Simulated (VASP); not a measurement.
# PbS (Fm-3m) in VASP: single point with PBE

Aim: the single point of PbS with PBE.

Program: VASP 6.6.1. These are calculated values, not measurements. Logs are shortened: lines on timing, memory, paths and dates and some standing lists are left out, and cuts for length are marked.

## Step 1: The cell of the first run

It takes space group Fm-3m (No. 225, cubic). The conventional cell has a = 6.009 Å, b = 6.009 Å, c = 6.009 Å, α = 90.00°, β = 90.00°, γ = 90.00°. Within 4.0 Å of Pb (site symmetry m-3m) lie 6 S at 3.00 Å. Within 4.0 Å of S (site symmetry m-3m) lie 6 Pb at 3.00 Å.

## Step 2: Single point, PBE, collinear spin, zero start

Contents of INCAR:

```
SYSTEM = PbS
PREC = Accurate
ENCUT = 500
EDIFF = 1E-6
ISMEAR = 0
SIGMA = 0.02
LREAL = .False.
LASPH = .True.
NELM = 200
ALGO = Normal
ISIF = 2
LWAVE = .False.
LCHARG = .False.
ISPIN = 2
MAGMOM = 0 0
LORBIT = 11
GGA = PE
NBANDS = 21
GGA_COMPAT = .False.
```

Contents of KPOINTS:

```
Automatic mesh
0
Gamma
  10 10 10
  0 0 0
```

Contents of POSCAR:

```
PbS
1.0
    0.0000000000      3.0044185750      3.0044185750
    3.0044185750      0.0000000000      3.0044185750
    3.0044185750      3.0044185750      0.0000000000
Pb S
1 1
Direct
    0.0000000000      0.0000000000      0.0000000000
    0.5000000000      0.5000000000      0.5000000000
```

Potentials or basis: VASP PAW PBE potentials, release 64 (Pb_d, S).

On the command line:

```
cat potpaw_PBE.64/Pb_d/POTCAR potpaw_PBE.64/S/POTCAR > POTCAR
mpirun -np 1 vasp_std > vasp.out
```

OUTCAR:

```text
SYSTEM = PbS
   PREC = Accurate
   ENCUT = 500
   EDIFF = 1E-6
   ISMEAR = 0
   LREAL = .False.
   LASPH = .True.
   NELM = 200
   ISIF = 2
   ISPIN = 2
   LORBIT = 11
   GGA = PE

 ion  position               nearest neighbor table
   1  0.000  0.000  0.000-   2 3.00   2 3.00   2 3.00   2 3.00   2 3.00   2 3.00
   2  0.500  0.500  0.500-   1 3.00   1 3.00   1 3.00   1 3.00   1 3.00   1 3.00

  LATTYP: Found a face centered cubic cell.
 ALAT       =     6.0088371500

  Lattice vectors:

 A1 = (   0.0000000000,   3.0044185750,   3.0044185750)
 A2 = (   3.0044185750,   0.0000000000,   3.0044185750)
 A3 = (   3.0044185750,   3.0044185750,   0.0000000000)

Analysis of symmetry for initial positions (statically):
=====================================================================
 Subroutine PRICEL returns:
 Original cell was already a primitive cell.

 Routine SETGRP: Setting up the symmetry group for a
 face centered cubic supercell.

 Subroutine GETGRP returns: Found 48 space group operations
 (whereof 48 operations were pure point group operations)
 out of a pool of 48 trial point group operations.

The static configuration has the point symmetry O_h .

Analysis of symmetry for dynamics (positions and initial velocities):
=====================================================================
 Subroutine PRICEL returns:
 Original cell was already a primitive cell.

 Routine SETGRP: Setting up the symmetry group for a
 face centered cubic supercell.

 Subroutine GETGRP returns: Found 48 space group operations
 (whereof 48 operations were pure point group operations)
 out of a pool of 48 trial point group operations.

The dynamic configuration has the point symmetry O_h .

Analysis of structural, dynamic, and magnetic symmetry:
=====================================================================
 Subroutine PRICEL returns:
 Original cell was already a primitive cell.

 Routine SETGRP: Setting up the symmetry group for a
 face centered cubic supercell.

 Subroutine GETGRP returns: Found 48 space group operations
 (whereof 48 operations were pure point group operations)
 out of a pool of 48 trial point group operations.

The overall configuration has the point symmetry O_h .

 Subroutine INISYM returns: Found 48 space group operations
 (whereof 48 operations are pure point group operations),
 and found     1 'primitive' translations

----------------------------------------------------------------------------------------

                                     Primitive cell

  volume of cell :      54.2390

  direct lattice vectors                    reciprocal lattice vectors
     0.000000000  3.004418575  3.004418575    -0.166421551  0.166421551  0.166421551
     3.004418575  0.000000000  3.004418575     0.166421551 -0.166421551  0.166421551
     3.004418575  3.004418575  0.000000000     0.166421551  0.166421551 -0.166421551

  length of vectors
     4.248889496  4.248889496  4.248889496     0.288250582  0.288250582  0.288250582

  position of ions in fractional coordinates (direct lattice)
     0.000000000  0.000000000  0.000000000
     0.500000000  0.500000000  0.500000000

  ion indices of the primitive-cell ions
   primitive index   ion index
                 1           1
                 2           2

----------------------------------------------------------------------------------------

 KPOINTS: Automatic mesh

Automatic generation of k-mesh.
 Grid dimensions read from file:
 generate k-points for:   10   10   10

 Generating k-lattice:

  Cartesian coordinates                     Fractional coordinates (reciprocal lattice)
    -0.016642155  0.016642155  0.016642155     0.100000000  0.000000000  0.000000000
     0.016642155 -0.016642155  0.016642155     0.000000000  0.100000000  0.000000000
     0.016642155  0.016642155 -0.016642155     0.000000000  0.000000000  0.100000000

  Length of vectors
     0.028825058  0.028825058  0.028825058

  Shift w.r.t. Gamma in fractional coordinates (k-lattice)
     0.000000000  0.000000000  0.000000000

 Subroutine IBZKPT returns following result:
 ===========================================

 Found     47 irreducible k-points:

 Following reciprocal coordinates:
            Coordinates               Weight
  0.000000  0.000000  0.000000      1.000000
  0.100000  0.000000  0.000000      8.000000
  0.200000  0.000000  0.000000      8.000000
  0.300000  0.000000  0.000000      8.000000
  0.400000  0.000000  0.000000      8.000000
  0.500000  0.000000  0.000000      4.000000
[... 16 lines left out ...]
  0.300000  0.300000  0.000000      6.000000
  0.400000  0.300000  0.000000     24.000000
 [... further k-points ...]
   k-points           NKPTS =     47   k-points in BZ     NKDIM =     47   number of bands    NBANDS=     21
   number of dos      NEDOS =    301   number of ions     NIONS =      2
   total plane-waves  NPLWV =  32768
   dimension x,y,z NGX =    32 NGY =   32 NGZ =   32
   dimension x,y,z NGXF=    64 NGYF=   64 NGZF=   64
   ions per type =               1   1
   NGX,Y,Z   is equivalent  to a cutoff of  12.52, 12.52, 12.52 a.u.
   NGXF,Y,Z  is equivalent  to a cutoff of  25.04, 25.04, 25.04 a.u.
 SYSTEM =  PbS
   PREC   = accura    normal or accurate (medium, high low for compatibility)
   ISTART =      0    job   : 0-new  1-cont  2-samecut
   ICHARG =      2    charge: 1-file 2-atom 10-const
   ISPIN  =      2    spin polarized calculation?
   LNONCOLLINEAR =      F non collinear calculations
   LSORBIT =      F    spin-orbit coupling
   LASPH  =      T    aspherical Exc in radial PAW
   ENCUT  =  500.0 eV  36.75 Ry    6.06 a.u.   7.75  7.75  7.75*2*pi/ulx,y,z
   NELM   =    200;   NELMIN=  2; NELMDL= -5     # of ELM steps
   EDIFF  = 0.1E-05   stopping-criterion for ELM
   LREAL  =      F    real-space projection
   EDIFFG = 0.1E-04   stopping-criterion for IOM
   NSW    =      0    number of steps for IOM
   IBRION =     -1    ionic relax: 0-MD 1-quasi-New 2-CG
   NFREE  =      0    steps in history (QN), initial steepest desc. (CG)
   ISIF   =      2    stress and relaxation
   ISYM   =      2    0-nonsym 1-usesym 2-fastsym
   POTIM  = 0.5000    time-step for ionic-motion
   TEBEG  =    0.0;   TEEND  =   0.0 temperature during run
   PSTRESS=    0.0 pullay stress
   NELECT =      20.0000    total number of electrons
   NUPDOWN=      -1.0000    fix difference up-down
   EMIN   =  10.00;   EMAX   =-10.00  energy-range for DOS
   EFERMI =   0.00;   METHOD = LEGACY
   ISMEAR =     0;   SIGMA  =   0.02  broadening in eV -4-tet -1-fermi 0-gaus
   EFERMI_NEDOS =   21; number of points for ismear=-14 and -15
   IALGO  =     38    algorithm
   IMIX   =      4    mixing-type and parameters
     AMIX     =   0.40;   BMIX     =  1.00
     AMIX_MAG =   1.60;   BMIX_MAG =  1.00
  volume/ion in A,a.u.               =      27.12       183.01
  Fermi-wavevector in a.u.,A,eV,Ry     =   1.173945  2.218434 18.750824  1.378147
  Thomas-Fermi vector in A             =   2.310350
   LORBIT       =     11    0 simple, 1 ext, 2 COOP (PROOUT), +10 PAW based schemes
   GGA     = PE    functional components
   LHFCALC =     F    Hartree Fock is set to
   AEXX    =    0.0000 exact exchange contribution
   IVDW    =     0    specifies the selected vdW correction
   LEPSILON=     F    determine dielectric tensor
   LRPA    =     F    only Hartree local field effects (RPA)
 spin polarized calculation
 Gauss-broadening in eV      SIGMA  =   0.02
  energy-cutoff  :      500.00
  volume of cell :       54.24
 maximum number of plane-waves:      1411
   NGX = 15   NGY = 15   NGZ = 15

 number of electron      20.0000003 magnetization      -0.0000000

 number of electron      20.0000003 magnetization       0.0000000

 Free energy of the ion-electron system (eV)
  ---------------------------------------------------
  ext. energy  EPLUGINS =         0.00000000
  ---------------------------------------------------
  free energy    TOTEN  =        -8.76945220 eV

  energy without entropy =       -8.76945220  energy(sigma->0) =       -8.76945220

 E-fermi :   5.3975     XC(G=0):  -9.5006

 val. band max:        5.2820914364   @ k =   0.5000   0.0000   0.0000
 cond. band min:       5.7808485909   @ k =   0.5000   0.0000   0.0000
 fundamental gap:      0.4987571545
 Fermi energy:         5.3975452368

 spin component 1

 k-point     1 :       0.0000    0.0000    0.0000
  band No.  band energies     occupation
      1     -11.4460      1.00000
      2     -11.4460      1.00000
      3     -11.4460      1.00000
      4     -11.4286      1.00000
      5     -11.4286      1.00000
      6      -7.9333      1.00000
[... 13 lines left out ...]
     20      14.4597      0.00000
     21      25.0229      0.00000

 k-point     2 :       0.1000    0.0000    0.0000
  band No.  band energies     occupation
      1     -11.4455      1.00000
      2     -11.4438      1.00000
      3     -11.4438      1.00000
      4     -11.4294      1.00000
      5     -11.4294      1.00000
      6      -7.8529      1.00000
[... 13 lines left out ...]
     20      15.2033      0.00000
     21      23.8236      0.00000

 k-point     3 :       0.2000    0.0000    0.0000
  band No.  band energies     occupation
      1     -11.4444      1.00000
      2     -11.4437      1.00000
      3     -11.4437      1.00000
      4     -11.4261      1.00000
      5     -11.4261      1.00000
      6      -7.6229      1.00000
[... 13 lines left out ...]
     20      17.1354      0.00000
     21      22.0740      0.00000
[... 457 lines left out ...]
 k-point    23 :       0.3000    0.3000    0.0000
  band No.  band energies     occupation
      1     -11.4971      1.00000
      2     -11.4600      1.00000
      3     -11.4140      1.00000
      4     -11.4122      1.00000
      5     -11.4122      1.00000
      6      -7.0518      1.00000
[... 13 lines left out ...]
     20      19.9061      0.00000
     21      20.8641      0.00000

 k-point    24 :       0.4000    0.3000    0.0000
  band No.  band energies     occupation
      1     -11.5137      1.00000
      2     -11.4599      1.00000
      3     -11.4170      1.00000
      4     -11.4067      1.00000
      5     -11.4020      1.00000
      6      -6.7889      1.00000
[... 13 lines left out ...]
     20      19.7877      0.00000
     21      20.4270      0.00000

 [... further k-points ...]

 spin component 2

 k-point     1 :       0.0000    0.0000    0.0000
  band No.  band energies     occupation
      1     -11.4460      1.00000
      2     -11.4460      1.00000
      3     -11.4460      1.00000
      4     -11.4286      1.00000
      5     -11.4286      1.00000
      6      -7.9333      1.00000
[... 13 lines left out ...]
     20      14.4597      0.00000
     21      25.0229      0.00000

 k-point     2 :       0.1000    0.0000    0.0000
  band No.  band energies     occupation
      1     -11.4455      1.00000
      2     -11.4438      1.00000
      3     -11.4438      1.00000
      4     -11.4294      1.00000
      5     -11.4294      1.00000
      6      -7.8529      1.00000
[... 13 lines left out ...]
     20      15.2033      0.00000
     21      23.8187      0.00000

 k-point     3 :       0.2000    0.0000    0.0000
  band No.  band energies     occupation
      1     -11.4444      1.00000
      2     -11.4437      1.00000
      3     -11.4437      1.00000
      4     -11.4261      1.00000
      5     -11.4261      1.00000
      6      -7.6229      1.00000
[... 13 lines left out ...]
     20      17.1355      0.00000
     21      22.0739      0.00000
[... 457 lines left out ...]
 k-point    23 :       0.3000    0.3000    0.0000
  band No.  band energies     occupation
      1     -11.4971      1.00000
      2     -11.4600      1.00000
      3     -11.4140      1.00000
      4     -11.4122      1.00000
      5     -11.4122      1.00000
      6      -7.0518      1.00000
[... 13 lines left out ...]
     20      19.9061      0.00000
     21      20.8641      0.00000

 k-point    24 :       0.4000    0.3000    0.0000
  band No.  band energies     occupation
      1     -11.5137      1.00000
      2     -11.4599      1.00000
      3     -11.4170      1.00000
      4     -11.4067      1.00000
      5     -11.4020      1.00000
      6      -6.7889      1.00000
[... 13 lines left out ...]
     20      19.7877      0.00000
     21      20.4271      0.00000

 [... further k-points ...]

------------------------ aborting loop because EDIFF is reached ----------------------------------------

  FORCE on cell =-STRESS in cart. coord.  units (eV):
  Direction    XX          YY          ZZ          XY          YZ          ZX
  --------------------------------------------------------------------------------------
  -------------------------------------------------------------------------------------
  Total       -0.0248510     -0.0248510     -0.0248510     -0.0000000     -0.0000000     -0.0000000
  in kB       -0.7340791     -0.7340791     -0.7340791     -0.0000000     -0.0000000     -0.0000000
  external PRESSURE =      -0.7340791 kB  Pullay stress =       0.0000000 kB

 VOLUME and BASIS-vectors are now :
 -----------------------------------------------------------------------------
  energy-cutoff  :      500.00
  volume of cell :       54.24
      direct lattice vectors                 reciprocal lattice vectors
     0.000000000  3.004418575  3.004418575    -0.166421551  0.166421551  0.166421551
     3.004418575  0.000000000  3.004418575     0.166421551 -0.166421551  0.166421551
     3.004418575  3.004418575  0.000000000     0.166421551  0.166421551 -0.166421551

 POSITION                                       TOTAL-FORCE (eV/Angst)
 -----------------------------------------------------------------------------------
      0.00000      0.00000      0.00000         0.000000     -0.000000     -0.000000
      3.00442      3.00442      3.00442        -0.000000      0.000000      0.000000
 -----------------------------------------------------------------------------------
    total drift:                                0.000000     -0.000000     -0.000000

  FREE ENERGIE OF THE ION-ELECTRON SYSTEM (eV)
  ---------------------------------------------------
  free  energy   TOTEN  =        -8.7694522012 eV

  energy  without entropy=       -8.7694522012  energy(sigma->0) =       -8.76945220

 total charge

# of ion       s       p       d       tot
------------------------------------------
    1        1.489   0.484   9.843  11.816
    2        1.349   2.331   0.000   3.680
--------------------------------------------------
tot          2.838   2.815   9.843  15.496

 magnetization (x)

# of ion       s       p       d       tot
------------------------------------------
    1        0.000  -0.000   0.000   0.000
    2       -0.000  -0.000   0.000  -0.000
--------------------------------------------------
tot          0.000  -0.000   0.000   0.000
```

Run time: 53 s. Hardware: 1 thread of Intel Xeon 8481C, shared host; peak memory 0.25 GiB.

What came out:

```
Free energy                                           : -8.7695 eV
Pressure                                              : -0.1 GPa
Band gap on the k mesh                                : 0.50 eV
Net moment                                            : 0.00 μB per cell
Valence electrons inside the program's atomic spheres : Pb 11.82; S 3.68
```

Caveat: spin-orbit coupling is left out, which moves the levels of the heavy elements. A k mesh can miss the band edges.
